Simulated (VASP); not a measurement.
Wanted: the native input for a VASP 6.6.1 run.

```yaml
Task: single point
Functional: PBE
Dispersion: D3(BJ)
Potentials_or_basis: VASP PAW PBE potentials, release 64 (Ti_sv)
Cutoff: 400 eV
k_mesh: 2 × 2 × 1
Occupations: fermi-dirac, width 0.05 eV
Spin: no spin polarisation
Dipole_correction: no
Further_INCAR_settings: ALGO = Normal; EDIFF = 1e-06; NBANDS = 84; NELMDL = -8
```

The structure of Ti lies in POSCAR:

```
Ti
1.0
    5.9000000000      0.0000000000      0.0000000000
    2.9500000000      5.1095500000      0.0000000000
    0.0000000000      0.0000000000     15.6846000000
Ti
12
Direct
    0.0000000000      0.0000000000      0.0637568060
    0.5000000000      0.0000000000      0.0637568060
   -0.0000024464      0.5000048928      0.0637568060
    0.4999975536      0.5000048928      0.0637568060
   -0.1583575251      0.2968167451      0.2054435561
    0.3057375038      0.3306944839      0.2007956849
   -0.1782076678      0.7992288949      0.2092880915
    0.3023844836      0.8197395074      0.1922395216
   -0.0005003328      0.0026616825      0.3408311337
    0.5027436616     -0.0524703741      0.3525942644
   -0.0396459796      0.5390885694      0.3550999069
    0.5016967380      0.4708438121      0.3327786491
```

These files were run (other wordings do the same):

INCAR

```
PREC = Accurate
ENCUT = 400
EDIFF = 1E-6
ISMEAR = -1
SIGMA = 0.05
LREAL = F
LASPH = T
NELM = 120
ALGO = Normal
ISIF = 2
LWAVE = F
LCHARG = T
GGA = PE
IVDW = 12
LELF = T
LVHAR = T
NBANDS = 84
GGA_COMPAT = F
NELMDL = -8
```

KPOINTS

```
regular mesh
0
Gamma
  2 2 1
```

Potentials or basis: VASP PAW PBE potentials, release 64 (Ti_sv).

Run with:

```bash
$ cat potpaw_PBE.64/Ti_sv/POTCAR > POTCAR
$ mpirun -np 1 vasp_std > vasp.out
```

It gave:

* Largest force: 1.345 eV/Å
* Band gap on the k mesh: zero (bands 72 and 73 overlap by 0.62 eV)
* Dispersion energy per atom: -0.407 eV

Caveat: the k points lie up to 0.61 Å⁻¹ apart, too coarse for converged energies and pressures of a metal; the atoms stand as in a frame of molecular dynamics; there is no dipole correction, which matters where the two faces differ.

Run time: 7.3 min on 1 thread of Intel(R) Xeon(R) Processor (Emerald Rapids), on a shared host, peak memory 0.46 GiB.
